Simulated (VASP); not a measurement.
# SiW30 (a cell with a defect) in VASP: further runs

Runs on SiW30 (a cell with a defect). Level: PBE. Tasks: single point.

Program: VASP 6.6.1. These are calculated values, not measurements. Logs are shortened: lines on timing, memory, paths and dates and some standing lists are left out, and cuts for length are marked.

## Step 1: The cell of the first run

The cell holds a defect, 31 atoms: a = 9.006 Å, b = 9.006 Å, c = 9.006 Å, α = 60.00°, β = 60.00°, γ = 60.00°.

## Step 2: Single point, PBE

INCAR reads:

```
SYSTEM = SiW30
PREC = Accurate ; ENCUT = 400
EDIFF = 1E-6 ; ISMEAR = 1
SIGMA = 0.1 ; LREAL = Auto
LASPH = .True. ; NELM = 120
ALGO = Normal ; ISIF = 2
LWAVE = .False. ; LCHARG = .True.
GGA = PE ; LELF = .True.
LVHAR = .True. ; NBANDS = 233
GGA_COMPAT = .False.
```

KPOINTS reads:

```
regular mesh
0
Gamma
  1 1 1
  0 0 0
```

POSCAR reads:

```
SiW30
1.0
    0.0000000000      6.3684112200      6.3684112200
    6.3684112200      0.0000000000      6.3684112200
    6.3684112200      6.3684112200      0.0000000000
W Si
30 1
Direct
    0.0007303234      0.0004695049      0.0018276144
    0.1217044524      0.1216309647      0.1228796277
    0.2470148277      0.2470591087      0.2482404081
   -0.0007994145     -0.0008441666      0.5023858996
    0.1234228559      0.1234468807      0.6302491094
    0.2532472298      0.2536859578      0.7468998681
    0.3783989313      0.3781377987      0.8648441204
   -0.0008814600      0.5012789516      0.0003202526
    0.1234249757      0.6290253348      0.1246482007
    0.2534410773      0.7456658868      0.2548550877
    0.3783926503      0.8635767714      0.3795028173
    0.0034858773      0.5002790162      0.5014807288
    0.1321342123      0.6250582543      0.6262076776
    0.2550077946      0.7485049780      0.7496818806
    0.3691686072      0.8765282748      0.8779105662
    0.5010649265     -0.0007665177      0.0004717817
    0.6290217233      0.1234650171      0.1246587214
    0.7457038084      0.2535286187      0.2544977772
    0.8636978377      0.3781250797      0.3794846024
    0.5003595701      0.0030355295      0.5015892331
    0.6248705309      0.1323682581      0.6261370948
    0.7486261228      0.2547418727      0.7498681908
    0.8767712711      0.3689983135      0.8778641653
    0.5003021774      0.5003120700      0.0045086599
    0.6249017004      0.6250265353      0.1334591895
    0.7485154201      0.7486063376      0.2560960566
    0.8767941182      0.8765281178      0.3702980883
    0.6228559782      0.6223679444      0.6238466491
    0.7510592257      0.7510903167      0.7522939136
    0.8776367931      0.8778340165      0.8789465389
    0.3634008421      0.3622008567      0.3640892398
```

Potentials or basis: VASP PAW PBE potentials, release 64 (W_sv, Si).

Launch:

```sh
> cat potpaw_PBE.64/W_sv/POTCAR potpaw_PBE.64/Si/POTCAR > POTCAR
> mpirun -np 1 vasp_gam > vasp.out
```

OUTCAR:

```text
SYSTEM = SiW30
   PREC = Accurate
   ENCUT = 400
   EDIFF = 1E-6
   ISMEAR = 1
   LREAL = Auto
   LASPH = .True.
   NELM = 120
   ISIF = 2
   GGA = PE

 ion  position               nearest neighbor table
   1  0.001  0.000  0.002-   2 2.67  15 2.71  27 2.71  23 2.71  30 2.71   9 2.73   5 2.73  17 2.73
                            22 3.21  26 3.21  14 3.21  18 3.22   6 3.22  10 3.22
   2  0.122  0.122  0.123-   1 2.67   3 2.77  10 2.77   6 2.77  18 2.77  16 2.79   4 2.79   8 2.79
                            23 3.12  27 3.12  15 3.12  19 3.27   7 3.27  11 3.27
   3  0.247  0.247  0.248-  31 2.55   2 2.77   9 2.81  17 2.81   5 2.81  19 2.82   7 2.82  11 2.82
                            16 3.16   4 3.16   8 3.16  12 3.23  24 3.23  20 3.23
   4  0.999  0.999  0.502-  13 2.75  21 2.75   5 2.77  30 2.77  27 2.77  19 2.79  11 2.79   2 2.79
                             3 3.16  29 3.16  10 3.19  18 3.19  22 3.20  14 3.20
   5  0.123  0.123  0.630-   1 2.73  22 2.76  14 2.76   4 2.77   6 2.77  12 2.77  20 2.77   3 2.81
                            31 3.06  30 3.13  23 3.14  15 3.14  19 3.25  11 3.25
   6  0.253  0.254  0.747-   7 2.70  13 2.73  21 2.73   2 2.77  23 2.77   5 2.77  15 2.77  31 2.83
                            12 3.15  20 3.16   8 3.19  16 3.19   1 3.22
   7  0.378  0.378  0.865-   6 2.70  22 2.72  14 2.72  16 2.79   8 2.79   3 2.82  24 2.82  21 3.09
                            13 3.09  28 3.11  17 3.25   9 3.25   2 3.27
   8  0.999  0.501  0.000-  13 2.75  25 2.75   9 2.77  30 2.77  23 2.77  19 2.79   7 2.79   2 2.79
                             3 3.16  29 3.16   6 3.19  18 3.19  26 3.20  14 3.20
   9  0.123  0.629  0.125-   1 2.73  26 2.76  14 2.76   8 2.77  12 2.77  24 2.77  10 2.77   3 2.81
[... 29 lines left out ...]
  24  0.500  0.500  0.005-  31 2.66  15 2.77  23 2.77  17 2.77   9 2.77  25 2.78  28 2.80   7 2.82
                            18 3.15  10 3.16  14 3.19  22 3.19  29 3.19   3 3.23
  25  0.625  0.625  0.133-  26 2.72  10 2.73  18 2.73  16 2.75   8 2.75  24 2.78  29 2.80  11 3.09
                            19 3.09  30 3.22  15 3.26  23 3.26
  26  0.749  0.749  0.256-  28 2.70  25 2.72  11 2.72  27 2.72  19 2.73  17 2.76   9 2.76  30 2.77
                            20 3.18  12 3.19  16 3.20   8 3.20   1 3.21
  27  0.877  0.877  0.370-   1 2.71  26 2.72  12 2.77  20 2.77  10 2.77  18 2.77   4 2.77  29 2.81
                             2 3.12   9 3.14  17 3.14  28 3.24  13 3.26  21 3.26
  28  0.623  0.622  0.624-  22 2.70  26 2.70  14 2.71  12 2.80  24 2.80  20 2.80  29 2.83  19 3.11
                             7 3.11  11 3.11  23 3.23  27 3.24  15 3.24
  29  0.751  0.751  0.752-  30 2.79  13 2.80  25 2.80  21 2.80  15 2.81  27 2.81  23 2.81  28 2.83
                             8 3.16   4 3.16  16 3.16  20 3.19  24 3.19  12 3.19
  30  0.878  0.878  0.879-   1 2.71   8 2.77   4 2.77  16 2.77  22 2.77  26 2.77  14 2.78  29 2.79
                            17 3.13   5 3.13   9 3.13  13 3.22  25 3.22  21 3.22
  31  0.363  0.362  0.364-   3 2.55  20 2.66  24 2.66  12 2.66  18 2.83   6 2.83  10 2.83  17 3.05
                             5 3.06   9 3.06

  LATTYP: Found a face centered cubic cell.
 ALAT       =    12.7368224400

  Lattice vectors:

 A1 = (   0.0000000000,   6.3684112200,   6.3684112200)
[... 181 lines left out ...]
   IMIX   =      4    mixing-type and parameters
     AMIX     =   0.40;   BMIX     =  1.00
     AMIX_MAG =   1.60;   BMIX_MAG =  1.00
  volume/ion in A,a.u.               =      16.66       112.45
  Fermi-wavevector in a.u.,A,eV,Ry     =   1.532812  2.896596 31.967079  2.349514
  Thomas-Fermi vector in A             =   2.639966
   LORBIT       =      0    0 simple, 1 ext, 2 COOP (PROOUT), +10 PAW based schemes
   GGA     = PE    functional components
   LHFCALC =     F    Hartree Fock is set to
   AEXX    =    0.0000 exact exchange contribution
   IVDW    =     0    specifies the selected vdW correction
   LEPSILON=     F    determine dielectric tensor
   LRPA    =     F    only Hartree local field effects (RPA)
 non-spin polarized calculation
 Methfessel and Paxton  Order N= 1 SIGMA  =   0.10
  energy-cutoff  :      400.00
  volume of cell :      516.56
 maximum number of plane-waves:      4689
 NGX is ok and might be reduce to    60
   NGX = 29   NGY = 29   NGZ = 29

 number of electron     424.0000006 magnetization

 Free energy of the ion-electron system (eV)
  ---------------------------------------------------
  ext. energy  EPLUGINS =         0.00000000
  ---------------------------------------------------
  free energy    TOTEN  =      -397.17731274 eV

  energy without entropy =     -397.12100112  energy(sigma->0) =     -397.15854220

 E-fermi :  10.7471     XC(G=0): -13.2077

 val. band max:       10.7445521704   @ k =   0.0000   0.0000   0.0000
 cond. band min:      10.7495805542   @ k =   0.0000   0.0000   0.0000
 fundamental gap:      0.0050283837
 Fermi energy:        10.7470663916

 k-point     1 :       0.0000    0.0000    0.0000
  band No.  band energies     occupation
      1     -63.5797      2.00000
      2     -63.5119      2.00000
      3     -63.4448      2.00000
      4     -63.4195      2.00000
      5     -63.4173      2.00000
      6     -63.4092      2.00000
[... 216 lines left out ...]
    223      12.1960     -0.00000
    224      12.3294     -0.00000
 [bands above 224 left out]

------------------------ aborting loop because EDIFF is reached ----------------------------------------

  FORCE on cell =-STRESS in cart. coord.  units (eV):
  Direction    XX          YY          ZZ          XY          YZ          ZX
  --------------------------------------------------------------------------------------
  -------------------------------------------------------------------------------------
  Total      -41.1594567    -41.1298946    -41.1384265      1.3390396      1.2235955      1.4907122
  in kB     -127.6606124   -127.5689224   -127.5953851      4.1531796      3.7951169      4.6236088
  external PRESSURE =    -127.6083066 kB  Pullay stress =       0.0000000 kB

 VOLUME and BASIS-vectors are now :
 -----------------------------------------------------------------------------
  energy-cutoff  :      400.00
  volume of cell :      516.56
      direct lattice vectors                 reciprocal lattice vectors
     0.000000000  6.368411220  6.368411220    -0.078512518  0.078512518  0.078512518
     6.368411220  0.000000000  6.368411220     0.078512518 -0.078512518  0.078512518
     6.368411220  6.368411220  0.000000000     0.078512518  0.078512518 -0.078512518

 POSITION                                       TOTAL-FORCE (eV/Angst)
 -----------------------------------------------------------------------------------
      0.01463      0.01629      0.00764        -0.004450     -0.006739     -0.005274
      1.55714      1.55761      1.54966         0.009184      0.010131      0.007550
      3.15427      3.15399      3.14647         0.004294      0.007451      0.005590
      9.56244      9.56272     12.72636         0.002702      0.002856      0.004908
      4.79985      4.79969      1.57217        -0.008184     -0.005902      0.003121
      6.37214      6.36935      3.22836        -0.014225     -0.010539      0.011463
[... 23 lines left out ...]
     11.18790     11.18665     11.17956        -0.003767     -0.003577     -0.002833
      4.62531      4.63296      4.62093         0.008347      0.005895      0.007508
 -----------------------------------------------------------------------------------
    total drift:                               -0.002221     -0.008149     -0.000427

  FREE ENERGIE OF THE ION-ELECTRON SYSTEM (eV)
  ---------------------------------------------------
  free  energy   TOTEN  =      -397.1773127437 eV

  energy  without entropy=     -397.1210011182  energy(sigma->0) =     -397.15854220
```

stdout:

```text
POSCAR found type information on POSCAR W Si
 POSCAR found :  2 types and      31 ions
 scaLAPACK will be used
 LDA part: xc-table for (Slater+PW92), standard interpolation
 POSCAR, INCAR and KPOINTS ok, starting setup
 FFT: planning ... GRIDC
 FFT: planning ... GRID_SOFT
 FFT: planning ... GRID
 WAVECAR not read
 entering main loop
```

Run time: 9.2 min. Hardware: 1 thread of Intel Xeon 8259CL, shared host; peak memory 0.49 GiB.

What came out:

| Item | Value |
| --- | --- |
| Free energy | -397.1773 eV |
| Pressure | -12.8 GPa |
| Largest force | 0.022 eV/Å |

Forces in eV/Å, atoms in the order of the input:
```
W   -0.004 -0.007 -0.005
W    0.009  0.010  0.008
W    0.004  0.007  0.006
W    0.003  0.003  0.005
W   -0.008 -0.006  0.003
W   -0.014 -0.011  0.011
W   -0.001 -0.003  0.005
W    0.003  0.005  0.002
W   -0.007 -0.001 -0.006
W   -0.014  0.010 -0.014
W   -0.002  0.006 -0.004
W   -0.004  0.003  0.003
W   -0.008  0.005  0.006
W    0.005 -0.002 -0.002
W    0.000  0.003  0.006
W    0.003  0.003  0.004
W    0.000 -0.007 -0.008
W    0.011 -0.012 -0.015
W    0.007 -0.002 -0.002
W    0.001 -0.005  0.003
W    0.004 -0.009  0.005
W   -0.002  0.003 -0.001
W    0.005 -0.002  0.004
W    0.004  0.005 -0.003
W    0.007  0.007 -0.008
W   -0.002  0.001  0.003
W    0.005  0.004 -0.002
W   -0.005 -0.008 -0.006
W   -0.004 -0.003 -0.002
W   -0.004 -0.004 -0.003
Si   0.008  0.006  0.008
```

Caveat: the k points lie up to 0.85 Å⁻¹ apart; spin-orbit coupling is left out, which moves the levels of the heavy elements.

## Step 3: Single point, PBE

INCAR reads:

```
SYSTEM = SiW30
  PREC = Accurate
  ENCUT = 400
  EDIFF = 1E-6
  ISMEAR = 1
  SIGMA = 0.1
  LREAL = Auto
  LASPH = .True.
  NELM = 120
  ALGO = Normal
  ISIF = 2
  LWAVE = .False.
  LCHARG = .False.
  GGA = PE
  NBANDS = 233
  GGA_COMPAT = .False.
```

KPOINTS is that of step 2.

POSCAR reads:

```
SiW30
1.0
    0.0000000000      6.3684112200      6.3684112200
    6.3684112200      0.0000000000      6.3684112200
    6.3684112200      6.3684112200      0.0000000000
W Si
30 1
Direct
    0.0000262232     -0.0052305039     -0.0010607041
    0.1300695686      0.1246595850      0.1283278469
    0.2491505252      0.2533401102      0.2500392869
   -0.0016113909      0.0062086129      0.5012248565
    0.1224957800      0.1250069244      0.6263782853
    0.2480883293      0.2478103950      0.7530360924
    0.3840523822      0.3713711974      0.8695156937
   -0.0021738546      0.5014310304      0.0045210648
    0.1219442296      0.6260520658      0.1240080096
    0.2483158586      0.7502774766      0.2501037457
    0.3832444099      0.8667909168      0.3782086170
    0.0076921854      0.5017040969      0.4970955692
    0.1237996374      0.6253801556      0.6250895023
    0.2509961974      0.7482977834      0.7499556538
    0.3752201165      0.8723040658      0.8766257089
    0.5023609327      0.0031634264      0.0023990285
    0.6235573305      0.1256891982      0.1245182625
    0.7508445725      0.2474009522      0.2491772194
    0.8738279938      0.3730800223      0.3806522406
    0.4915898003      0.0107538596      0.5015637165
    0.6219767165      0.1268083156      0.6239312071
    0.7499836827      0.2520376660      0.7502694683
    0.8777416858      0.3734487171      0.8758418399
    0.4902221123      0.5056840535      0.0060941416
    0.6217752534      0.6237412068      0.1267819354
    0.7504950348      0.7477701793      0.2540603840
    0.8783236991      0.8720037554      0.3750561039
    0.6290142646      0.6245330841      0.6268457488
    0.7483351554      0.7525807983      0.7504512248
    0.8715733498      0.8787465675      0.8762068446
    0.4307282311      0.4313252403      0.4337443680
```

Potentials or basis: VASP PAW PBE potentials, release 64 (W_sv, Si).

Launch:

```sh
> cat potpaw_PBE.64/W_sv/POTCAR potpaw_PBE.64/Si/POTCAR > POTCAR
> mpirun -np 1 vasp_gam > vasp.out
```

It took 7.6 min on 1 thread of Intel Xeon 8259CL, shared host; peak memory 0.49 GiB.

It converged, with:

```yaml
Free_energy: -396.8016 eV
Pressure: -12.8 GPa
Largest_force: 0.043 eV/Å
```

Forces on the atoms (eV/Å):
```
W    0.019 -0.012  0.005
W    0.002 -0.017 -0.010
W   -0.013  0.023 -0.003
W   -0.008 -0.005 -0.010
W   -0.002  0.011  0.014
W   -0.010 -0.010 -0.001
W    0.009 -0.020  0.005
W   -0.008  0.011 -0.004
W   -0.007 -0.002 -0.007
W   -0.005  0.008 -0.005
W   -0.001 -0.003 -0.010
W   -0.020  0.025 -0.001
W   -0.001  0.015 -0.003
W   -0.005 -0.002  0.005
W    0.006  0.002  0.027
W   -0.020  0.001 -0.016
W    0.005  0.011 -0.010
W    0.017 -0.015 -0.009
W    0.021 -0.024  0.004
W   -0.009  0.006  0.005
W    0.005  0.004  0.004
W   -0.005 -0.007 -0.003
W    0.011 -0.005 -0.001
W   -0.010  0.010 -0.007
W    0.006  0.020  0.014
W   -0.004 -0.001 -0.002
W    0.019 -0.004 -0.001
W   -0.007 -0.025 -0.012
W   -0.003  0.010  0.000
W   -0.007 -0.008 -0.001
Si   0.026  0.004  0.034
```

Stress tensor (GPa, compression positive):
```
-12.08   0.07   0.11
  0.07 -13.30   1.19
  0.11   1.19 -12.90
```

Levels at points of the mesh, in eV from the Fermi level:
```tsv
k point	band 208	band 209	band 210	band 211	band 212	band 213	band 214	band 215	band 216	band 217
(0.00, 0.00, 0.00)	-0.58	-0.55	-0.51	-0.13	-0.07	0.07	0.16	0.35	0.43	0.46
```

Caveat: the k points lie up to 0.85 Å⁻¹ apart; spin-orbit coupling is left out, which moves the levels of the heavy elements.
